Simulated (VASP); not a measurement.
# ZrSi3O8 (Pmm2) in VASP: notebook

The runs below take ZrSi3O8 through single point, with PBEsol, PBE, r2SCAN.

Program: VASP 6.6.1. These are calculated values, not measurements. Logs are shortened: lines on timing, memory, paths and dates and some standing lists are left out, and cuts for length are marked.

## Step 1: The cell of the first run

It takes space group Pmm2 (No. 25, orthorhombic). Conventional cell: a = 3.517 Å, b = 5.776 Å, c = 5.735 Å, α = 90.00°, β = 90.00°, γ = 90.00°. Within 2.2 Å of Si (site symmetry m) lie 6 O at 1.67 to 2.11 Å. Si (site symmetry mm2) has 6 O at 1.65 to 1.99 Å within 2.2 Å. O (site symmetry m) has 1 Si at 1.65 Å and 1 Zr at 1.88 Å within 2.2 Å. Within 2.5 Å of O (site symmetry m) lie 3 Si at 1.85 to 1.99 Å and 1 Zr at 2.38 Å and 4 O at 2.43 to 2.47 Å. O (site symmetry mm2) has 4 Si at 1.82 to 2.11 Å and 5 O at 2.42 to 2.43 Å within 2.5 Å. O (site symmetry mm2) has 2 Si at 1.67 Å within 2.2 Å. Within 2.6 Å of O (site symmetry mm2) lie 2 Si at 1.99 Å and 2 Zr at 2.03 Å and 5 O at 2.33 to 2.47 Å. Within 2.4 Å of O (site symmetry mm2) lie 2 Si at 1.76 Å and 1 O at 2.33 Å.

## Step 2: Single point, PBEsol

INCAR reads:

```
SYSTEM = ZrSi3O8
PREC = Accurate
ENCUT = 520
EDIFF = 1E-6
ISMEAR = -1
SIGMA = 0.02
LREAL = .FALSE.
LASPH = .TRUE.
NELM = 80
ALGO = Normal
ISIF = 2
LWAVE = .FALSE.
LCHARG = .FALSE.
GGA = PS
NBANDS = 48
```

KPOINTS reads:

```
Automatic mesh
0
G
  6 4 4
  0 0 0
```

POSCAR reads:

```
ZrSi3O8
1.0
    3.5172255141      0.0000000000      0.0000000000
    0.0000000000      5.7758034981      0.0000000000
    0.0000000000      0.0000000000      5.7353912624
Si O Zr
3 8 1
Direct
    0.0000000000      0.7533416892      0.0613794382
    0.5000000000      0.0000000000      0.4161256748
    0.0000000000      0.2466583108      0.0613794382
    0.5000000000      0.7947873478      0.6164309433
    0.5000000000      0.7669819434      0.1599805374
    0.0000000000      0.0000000000      0.3325028340
    0.0000000000      0.0000000000      0.9105343849
    0.5000000000      0.2052126522      0.6164309433
    0.5000000000      0.2330180566      0.1599805374
    0.0000000000      0.5000000000      0.2978145668
    0.0000000000      0.5000000000      0.8916737454
    0.5000000000      0.5000000000      0.4757669564
```

Potentials or basis: VASP PAW PBE potentials, release 64 (Si, O, Zr_sv).

On the command line:

```bash
$ cat potpaw_PBE.64/Si/POTCAR potpaw_PBE.64/O/POTCAR potpaw_PBE.64/Zr_sv/POTCAR > POTCAR
$ mpirun -np 1 vasp_std > vasp.out
```

OUTCAR:

```text
SYSTEM = ZrSi3O8
   PREC = Accurate
   ENCUT = 520
   EDIFF = 1E-6
   ISMEAR = -1
   LREAL = .FALSE.
   LASPH = .TRUE.
   NELM = 80
   ISIF = 2
   GGA = PS

 ion  position               nearest neighbor table
   1  0.000  0.753  0.061-   7 1.67  11 1.76   5 1.85   5 1.85  10 1.99   6 2.11   3 2.85   3 2.93
                             2 3.04   2 3.04  12 3.30  12 3.30
   2  0.500  0.000  0.416-   4 1.65   8 1.65   6 1.82   6 1.82   9 1.99   5 1.99  12 2.91  12 2.91
                             1 3.04   1 3.04   3 3.04   3 3.04
   3  0.000  0.247  0.061-   7 1.67  11 1.76   9 1.85   9 1.85  10 1.99   6 2.11   1 2.85   1 2.93
                             2 3.04   2 3.04  12 3.30  12 3.30
   4  0.500  0.795  0.616-   2 1.65  12 1.88
   5  0.500  0.767  0.160-   1 1.85   1 1.85   2 1.99  12 2.38
   6  0.000  0.000  0.333-   2 1.82   2 1.82   3 2.11   1 2.11
   7  0.000  0.000  0.911-   1 1.67   3 1.67
   8  0.500  0.205  0.616-   2 1.65  12 1.88
   9  0.500  0.233  0.160-   3 1.85   3 1.85   2 1.99  12 2.38
  10  0.000  0.500  0.298-   1 1.99   3 1.99  12 2.03  12 2.03
  11  0.000  0.500  0.892-   1 1.76   3 1.76
  12  0.500  0.500  0.476-   4 1.88   8 1.88  10 2.03  10 2.03   5 2.38   9 2.38   2 2.91   2 2.91
                             3 3.30   1 3.30   3 3.30   1 3.30

  LATTYP: Found a simple orthorhombic cell.
 ALAT       =     3.5172255141
 B/A-ratio  =     1.6306578124
 C/A-ratio  =     1.6421476175

  Lattice vectors:

 A1 = (  -3.5172255141,   0.0000000000,   0.0000000000)
 A2 = (   0.0000000000,   0.0000000000,   5.7353912624)
 A3 = (   0.0000000000,   5.7758034981,   0.0000000000)

Analysis of symmetry for initial positions (statically):
=====================================================================
 Subroutine PRICEL returns:
 Original cell was already a primitive cell.

 Routine SETGRP: Setting up the symmetry group for a
 simple orthorhombic supercell.

 Subroutine GETGRP returns: Found  4 space group operations
 (whereof  4 operations were pure point group operations)
 out of a pool of  8 trial point group operations.

The static configuration has the point symmetry C_2v.

Analysis of symmetry for dynamics (positions and initial velocities):
=====================================================================
 Subroutine PRICEL returns:
 Original cell was already a primitive cell.

 Routine SETGRP: Setting up the symmetry group for a
 simple orthorhombic supercell.

 Subroutine GETGRP returns: Found  4 space group operations
 (whereof  4 operations were pure point group operations)
 out of a pool of  8 trial point group operations.

The dynamic configuration has the point symmetry C_2v.

 Subroutine INISYM returns: Found  4 space group operations
 (whereof  4 operations are pure point group operations),
 and found     1 'primitive' translations

----------------------------------------------------------------------------------------

                                     Primitive cell

  volume of cell :     116.5133

  direct lattice vectors                    reciprocal lattice vectors
     3.517225514  0.000000000  0.000000000     0.284315008  0.000000000  0.000000000
     0.000000000  5.775803498  0.000000000     0.000000000  0.173136084  0.000000000
     0.000000000  0.000000000  5.735391262     0.000000000  0.000000000  0.174356021

  length of vectors
     3.517225514  5.775803498  5.735391262     0.284315008  0.173136084  0.174356021

  position of ions in fractional coordinates (direct lattice)
     0.000000000  0.753341689  0.061379438
     0.500000000  0.000000000  0.416125675
     0.000000000  0.246658311  0.061379438
     0.500000000  0.794787348  0.616430943
     0.500000000  0.766981943  0.159980537
     0.000000000  0.000000000  0.332502834
     0.000000000  0.000000000  0.910534385
     0.500000000  0.205212652  0.616430943
     0.500000000  0.233018057  0.159980537
     0.000000000  0.500000000  0.297814567
     0.000000000  0.500000000  0.891673745
     0.500000000  0.500000000  0.475766956

  ion indices of the primitive-cell ions
   primitive index   ion index
                 1           1
                 2           2
                 3           3
                 4           4
                 5           5
                 6           6
                 7           7
                 8           8
                 9           9
                10          10
                11          11
                12          12

----------------------------------------------------------------------------------------

 KPOINTS: Automatic mesh

Automatic generation of k-mesh.
 Grid dimensions read from file:
 generate k-points for:    6    4    4

 Generating k-lattice:

  Cartesian coordinates                     Fractional coordinates (reciprocal lattice)
     0.047385835  0.000000000  0.000000000     0.166666667  0.000000000  0.000000000
     0.000000000  0.043284021  0.000000000     0.000000000  0.250000000  0.000000000
     0.000000000  0.000000000  0.043589005     0.000000000  0.000000000  0.250000000

  Length of vectors
     0.047385835  0.043284021  0.043589005

  Shift w.r.t. Gamma in fractional coordinates (k-lattice)
     0.000000000  0.000000000  0.000000000

 Subroutine IBZKPT returns following result:
 ===========================================

 Found     36 irreducible k-points:

 Following reciprocal coordinates:
            Coordinates               Weight
  0.000000  0.000000  0.000000      1.000000
  0.166667  0.000000  0.000000      2.000000
  0.333333  0.000000  0.000000      2.000000
  0.500000  0.000000  0.000000      1.000000
  0.000000  0.250000  0.000000      2.000000
  0.166667  0.250000  0.000000      4.000000
[... 16 lines left out ...]
  0.333333  0.500000  0.250000      4.000000
  0.500000  0.500000  0.250000      2.000000
 [... further k-points ...]
   k-points           NKPTS =     36   k-points in BZ     NKDIM =     36   number of bands    NBANDS=     48
   number of dos      NEDOS =    301   number of ions     NIONS =     12
   total plane-waves  NPLWV =  64512
   dimension x,y,z NGX =    28 NGY =   48 NGZ =   48
   dimension x,y,z NGXF=    56 NGYF=   96 NGZF=   96
   ions per type =               3   8   1
   NGX,Y,Z   is equivalent  to a cutoff of  13.23, 13.82, 13.91 a.u.
   NGXF,Y,Z  is equivalent  to a cutoff of  26.47, 27.63, 27.83 a.u.
 SYSTEM =  ZrSi3O8
   PREC   = accura    normal or accurate (medium, high low for compatibility)
   ISTART =      0    job   : 0-new  1-cont  2-samecut
   ICHARG =      2    charge: 1-file 2-atom 10-const
   ISPIN  =      1    spin polarized calculation?
   LNONCOLLINEAR =      F non collinear calculations
   LSORBIT =      F    spin-orbit coupling
   LASPH  =      T    aspherical Exc in radial PAW
   ENCUT  =  520.0 eV  38.22 Ry    6.18 a.u.   6.54 10.74 10.66*2*pi/ulx,y,z
   NELM   =     80;   NELMIN=  2; NELMDL= -5     # of ELM steps
   EDIFF  = 0.1E-05   stopping-criterion for ELM
   LREAL  =      F    real-space projection
   EDIFFG = 0.1E-04   stopping-criterion for IOM
   NSW    =      0    number of steps for IOM
   IBRION =     -1    ionic relax: 0-MD 1-quasi-New 2-CG
   NFREE  =      0    steps in history (QN), initial steepest desc. (CG)
   ISIF   =      2    stress and relaxation
   ISYM   =      2    0-nonsym 1-usesym 2-fastsym
   POTIM  = 0.5000    time-step for ionic-motion
   TEBEG  =    0.0;   TEEND  =   0.0 temperature during run
   PSTRESS=    0.0 pullay stress
   NELECT =      72.0000    total number of electrons
   NUPDOWN=      -1.0000    fix difference up-down
   EMIN   =  10.00;   EMAX   =-10.00  energy-range for DOS
   EFERMI =   0.00;   METHOD = LEGACY
   ISMEAR =    -1;   SIGMA  =   0.02  broadening in eV -4-tet -1-fermi 0-gaus
   EFERMI_NEDOS =   21; number of points for ismear=-14 and -15
   IALGO  =     38    algorithm
   IMIX   =      4    mixing-type and parameters
     AMIX     =   0.40;   BMIX     =  1.00
     AMIX_MAG =   1.60;   BMIX_MAG =  1.00
  volume/ion in A,a.u.               =       9.71        65.52
  Fermi-wavevector in a.u.,A,eV,Ry     =   1.394421  2.635073 26.455286  1.944409
  Thomas-Fermi vector in A             =   2.517971
   LORBIT       =      0    0 simple, 1 ext, 2 COOP (PROOUT), +10 PAW based schemes
   GGA     = PS    functional components
   LHFCALC =     F    Hartree Fock is set to
   AEXX    =    0.0000 exact exchange contribution
   IVDW    =     0    specifies the selected vdW correction
   LEPSILON=     F    determine dielectric tensor
   LRPA    =     F    only Hartree local field effects (RPA)
 non-spin polarized calculation
  energy-cutoff  :      520.00
  volume of cell :      116.51
 maximum number of plane-waves:      3157
 NGX is ok and might be reduce to    28
   NGX = 13   NGY = 21   NGZ = 21

 number of electron      72.0000000 magnetization

 Free energy of the ion-electron system (eV)
  ---------------------------------------------------
  ext. energy  EPLUGINS =         0.00000000
  ---------------------------------------------------
  free energy    TOTEN  =       -99.31949989 eV

  energy without entropy =      -99.31949989  energy(sigma->0) =      -99.31949989

 E-fermi :   6.1957     XC(G=0): -11.5828

 val. band max:        5.6580216480   @ k =   0.0000   0.0000   0.0000
 cond. band min:       9.2736156927   @ k =   0.0000   0.0000   0.0000
 fundamental gap:      3.6155940447
 Fermi energy:         6.1956635835

 k-point     1 :       0.0000    0.0000    0.0000
  band No.  band energies     occupation
      1     -41.3449      2.00000
      2     -20.1957      2.00000
      3     -19.8949      2.00000
      4     -19.5681      2.00000
      5     -15.1269      2.00000
      6     -13.1552      2.00000
[... 40 lines left out ...]
     47      15.8226      0.00000
     48      15.9984      0.00000
[... 1171 lines left out ...]
     47      15.3153      0.00000
     48      16.0795      0.00000

 [... further k-points ...]

------------------------ aborting loop because EDIFF is reached ----------------------------------------

  FORCE on cell =-STRESS in cart. coord.  units (eV):
  Direction    XX          YY          ZZ          XY          YZ          ZX
  --------------------------------------------------------------------------------------
  -------------------------------------------------------------------------------------
  Total        0.2815063      1.0948012      0.3337414      0.0000000      0.0000000      0.0000000
  in kB        3.8709981     15.0546335      4.5892849      0.0000000      0.0000000      0.0000000
  external PRESSURE =       7.8383055 kB  Pullay stress =       0.0000000 kB

 VOLUME and BASIS-vectors are now :
 -----------------------------------------------------------------------------
  energy-cutoff  :      520.00
  volume of cell :      116.51
      direct lattice vectors                 reciprocal lattice vectors
     3.517225514  0.000000000  0.000000000     0.284315008  0.000000000  0.000000000
     0.000000000  5.775803498  0.000000000     0.000000000  0.173136084  0.000000000
     0.000000000  0.000000000  5.735391262     0.000000000  0.000000000  0.174356021

 POSITION                                       TOTAL-FORCE (eV/Angst)
 -----------------------------------------------------------------------------------
      0.00000      4.35115      0.35204         0.000000     -0.047039     -0.007821
      1.75861      0.00000      2.38664         0.000000     -0.000000     -0.089133
      0.00000      1.42465      0.35204         0.000000      0.047039     -0.007821
      1.75861      4.59054      3.53547         0.000000      0.004336      0.114755
      1.75861      4.42994      0.91755        -0.000000      0.007609      0.008069
      0.00000      0.00000      1.90703         0.000000     -0.000000     -0.004439
      0.00000      0.00000      5.22227         0.000000     -0.000000     -0.068954
      1.75861      1.18527      3.53547         0.000000     -0.004336      0.114755
      1.75861      1.34587      0.91755        -0.000000     -0.007609      0.008069
      0.00000      2.88790      1.70808         0.000000     -0.000000     -0.036113
      0.00000      2.88790      5.11410         0.000000     -0.000000     -0.039701
      1.75861      2.88790      2.72871         0.000000     -0.000000      0.008334
 -----------------------------------------------------------------------------------
    total drift:                                0.000000      0.000000      0.000196

  FREE ENERGIE OF THE ION-ELECTRON SYSTEM (eV)
  ---------------------------------------------------
  free  energy   TOTEN  =       -99.3194998936 eV

  energy  without entropy=      -99.3194998936  energy(sigma->0) =      -99.31949989
```

Wall time 3.9 min (1 thread of Intel Xeon Platinum 8259CL at 2.50GHz (Skylake/Cascade Lake), shared host); peak memory 0.34 GiB.

What came out:

| Quantity | Value |
| --- | --- |
| Free energy | -99.3195 eV |
| Pressure | 0.8 GPa |
| Largest force | 0.115 eV/Å |
| Band gap on the k mesh | 3.62 eV |

Forces in eV/Å, atoms in the order of the input:
```
Si   0.000 -0.047 -0.008
Si   0.000  0.000 -0.089
Si   0.000  0.047 -0.008
O    0.000  0.004  0.115
O    0.000  0.008  0.008
O    0.000  0.000 -0.004
O    0.000  0.000 -0.069
O    0.000 -0.004  0.115
O    0.000 -0.008  0.008
O    0.000  0.000 -0.036
O    0.000  0.000 -0.040
Zr   0.000  0.000  0.008
```

Stress tensor (GPa, compression positive):
```
0.39 0.00 0.00
0.00 1.51 0.00
0.00 0.00 0.46
```

Caveat: the PAW data sets were made with another functional, which shifts forces and pressure a little. A k mesh can miss the band edges.

## Step 3: Single point, PBE

This run uses another cell than the first one, of 9.66 Å³/atom.

INCAR reads:

```
SYSTEM = ZrSi3O8
  ALGO = Normal
  EDIFF = 1E-6
  ENCUT = 520
  GGA = PE
  ISIF = 2
  ISMEAR = -1
  LASPH = .True.
  LCHARG = .False.
  LREAL = .False.
  LWAVE = .False.
  NBANDS = 48
  NELM = 60
  PREC = Accurate
  SIGMA = 0.02
```

KPOINTS reads:

```
k-points
0
Gamma
  8 4 4
  0 0 0
```

POSCAR reads:

```
ZrSi3O8
1.0
    3.4697124333      0.0000000000      0.0000000000
    0.0000000000      5.8136653970      0.0000000000
    0.0000000000      0.0000000000      5.7462852975
Si O Zr
3 8 1
Direct
    0.0000000000      0.7525726852      0.0581199287
    0.5000000000      0.0000000000      0.4210997712
    0.0000000000      0.2474273148      0.0581199287
    0.5000000000      0.7945903940      0.6161756343
    0.5000000000      0.7656608517      0.1569452028
    0.0000000000      0.0000000000      0.3370224294
    0.0000000000      0.0000000000      0.9143606796
    0.5000000000      0.2054096060      0.6161756343
    0.5000000000      0.2343391483      0.1569452028
    0.0000000000      0.5000000000      0.2963889800
    0.0000000000      0.5000000000      0.8906455911
    0.5000000000      0.5000000000      0.4780010173
```

Potentials or basis: VASP PAW PBE potentials, release 64 (Si, O, Zr_sv).

On the command line:

```bash
$ cat potpaw_PBE.64/Si/POTCAR potpaw_PBE.64/O/POTCAR potpaw_PBE.64/Zr_sv/POTCAR > POTCAR
$ mpirun -np 1 vasp_std > vasp.out
```

OUTCAR:

```text
SYSTEM = ZrSi3O8
   EDIFF = 1E-6
   ENCUT = 520
   GGA = PE
   ISIF = 2
   ISMEAR = -1
   LASPH = .True.
   LREAL = .False.
   NELM = 60
   PREC = Accurate

 ion  position               nearest neighbor table
   1  0.000  0.753  0.058-   7 1.66  11 1.76   5 1.83   5 1.83  10 2.01   6 2.15   3 2.88   3 2.94
                             2 3.07   2 3.07  12 3.31  12 3.31
   2  0.500  0.000  0.421-   4 1.64   8 1.64   6 1.80   6 1.80   9 2.04   5 2.04  12 2.93  12 2.93
                             1 3.07   1 3.07   3 3.07   3 3.07
   3  0.000  0.247  0.058-   7 1.66  11 1.76   9 1.83   9 1.83  10 2.01   6 2.15   1 2.88   1 2.94
[... 1461 lines left out ...]
 -----------------------------------------------------------------------------
  energy-cutoff  :      520.00
  volume of cell :      115.91
      direct lattice vectors                 reciprocal lattice vectors
     3.469712433  0.000000000  0.000000000     0.288208323  0.000000000  0.000000000
     0.000000000  5.813665397  0.000000000     0.000000000  0.172008523  0.000000000
     0.000000000  0.000000000  5.746285298     0.000000000  0.000000000  0.174025470

 POSITION                                       TOTAL-FORCE (eV/Angst)
 -----------------------------------------------------------------------------------
      0.00000      4.37521      0.33397         0.000000     -0.076331      0.106565
      1.73486      0.00000      2.41976         0.000000     -0.000000     -0.352474
      0.00000      1.43846      0.33397         0.000000      0.076331      0.106565
      1.73486      4.61948      3.54072         0.000000     -0.118046      0.457999
      1.73486      4.45130      0.90185        -0.000000     -0.029821      0.026372
      0.00000      0.00000      1.93663         0.000000     -0.000000     -0.002655
      0.00000      0.00000      5.25418         0.000000     -0.000000     -0.474271
      1.73486      1.19418      3.54072        -0.000000      0.118046      0.457999
      1.73486      1.36237      0.90185        -0.000000      0.029821      0.026372
      0.00000      2.90683      1.70314         0.000000     -0.000000      0.057444
      0.00000      2.90683      5.11790         0.000000     -0.000000     -0.334834
      1.73486      2.90683      2.74673         0.000000     -0.000000     -0.075083
 -----------------------------------------------------------------------------------
    total drift:                                0.000000      0.000000      0.000257

  FREE ENERGIE OF THE ION-ELECTRON SYSTEM (eV)
  ---------------------------------------------------
  free  energy   TOTEN  =       -94.2682783920 eV

  energy  without entropy=      -94.2682783920  energy(sigma->0) =      -94.26827839
```

It took 4.8 min on 1 thread of Intel Xeon Platinum 8259CL at 2.50GHz (Skylake/Cascade Lake), shared host; peak memory 0.36 GiB.

Results:

| Quantity | Value |
| --- | --- |
| Free energy | -94.2683 eV |
| Pressure | 7.3 GPa |
| Largest force | 0.474 eV/Å |
| Band gap on the k mesh | 3.70 eV (least direct gap 3.79 eV) |

Forces in eV/Å, atoms in the order of the input:
```
Si   0.000 -0.076  0.107
Si   0.000  0.000 -0.352
Si   0.000  0.076  0.107
O    0.000 -0.118  0.458
O    0.000 -0.030  0.026
O    0.000  0.000 -0.003
O    0.000  0.000 -0.474
O    0.000  0.118  0.458
O    0.000  0.030  0.026
O    0.000  0.000  0.057
O    0.000  0.000 -0.335
Zr   0.000  0.000 -0.075
```

Stress tensor (GPa, compression positive):
```
7.05 0.00 0.00
0.00 8.09 0.00
0.00 0.00 6.84
```

Levels at points of the mesh, in eV from the valence-band top:
```csv
k point,band 33,band 34,band 35,band 36,band 37,band 38,band 39,band 40
"(0.00, 0.00, 0.00)",-0.74,-0.53,-0.29,-0.09,3.70,4.61,5.64,5.70
"(0.50, 0.00, 0.00)",-1.05,-0.80,-0.47,-0.14,4.64,5.20,5.62,6.38
"(0.00, 0.50, 0.00)",-1.09,-0.80,-0.72,-0.07,4.81,5.46,6.03,6.08
"(0.50, 0.50, 0.00)",-0.91,-0.90,-0.77,-0.24,4.81,5.22,5.41,7.02
"(0.00, 0.00, 0.50)",-1.01,-0.74,-0.42,-0.16,4.19,5.33,5.72,6.06
"(0.50, 0.00, 0.50)",-1.22,-0.15,-0.14,0.00,4.96,5.13,5.59,6.35
"(0.00, 0.50, 0.50)",-1.30,-0.69,-0.65,-0.63,4.84,5.43,6.08,6.34
"(0.50, 0.50, 0.50)",-1.00,-0.62,-0.29,-0.09,5.04,5.28,5.36,7.20
```

Caveat: the cell stands under pressure. A k mesh can miss the band edges.

(Continued in part 2 of 2.)
